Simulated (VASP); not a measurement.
Crystal: Tl.

```xyz
2
Lattice="3.4300 0.0000 0.0000 -1.7150 2.9705 0.0000 0.0000 0.0000 5.6012" Properties=species:S:1:pos:R:3 pbc="T T T"
Tl    0.0000    1.9803    1.4003
Tl    1.7150    0.9902    4.2009
```

```yaml
Program: VASP 6.6.1
Task: relaxation of cell and atoms
Functional: PBEsol
Potentials_or_basis: VASP PAW PBE potentials, release 64 (Tl_d)
Cutoff: 500 eV
k_mesh: 8 × 8 × 4
Occupations: fermi-dirac, width 0.1 eV
Spin: no spin polarisation
```

At the start: pressure 0.5 GPa; volume 28.53 Å³/atom.

Problem. Where does the relaxation end?

Solution. Over 13 steps the energy falls by 11.7 meV/atom and the volume is 28.88 Å³/atom (+1.2 %); space group P6_3/mmc (No. 194, to 0.1 Å) before and after.

Step by step:
```csv
step,energy change (eV),largest force (eV/Å),pressure (GPa),volume (Å³)
1,0.0000,0.0000,0.50,57.07
2,-0.0023,0.0000,0.04,57.81
3,-0.0027,0.0000,-0.26,58.31
4,-0.0054,0.0000,-0.34,58.41
5,-0.0127,0.0000,-0.51,58.61
6,-0.0207,0.0000,-0.67,58.94
7,-0.0207,0.0000,-0.66,58.88
8,-0.0229,0.0000,-0.19,58.08
9,-0.0229,0.0000,-0.19,58.09
10,-0.0233,0.0000,-0.09,57.92
11,-0.0234,0.0000,-0.04,57.81
12,-0.0233,0.0000,0.07,57.60
13,-0.0234,0.0000,-0.02,57.75
```

Final structure:
```cif
data_structure
_symmetry_space_group_name_H-M 'P 1'
_symmetry_Int_Tables_number 1
_cell_length_a 3.3362
_cell_length_b 3.3362
_cell_length_c 5.9917
_cell_angle_alpha 90.000
_cell_angle_beta 90.000
_cell_angle_gamma 120.000
_cell_volume 57.75
loop_
_atom_site_label
_atom_site_type_symbol
_atom_site_fract_x
_atom_site_fract_y
_atom_site_fract_z
_atom_site_occupancy
Tl1 Tl 0.33333 0.66667 0.25000 1
Tl2 Tl 0.66667 0.33333 0.75000 1
```

Caveat: the PAW data sets were made with another functional, which shifts forces and pressure a little.

Run time: the PBEsol cell relaxation behind this (2 atoms in its input) needed 5 min of wall time on one MPI rank of Intel Xeon 8481C. Launch command: `mpirun -np 1 vasp_std > vasp.out`. The host was shared with other jobs, which can slow a run.
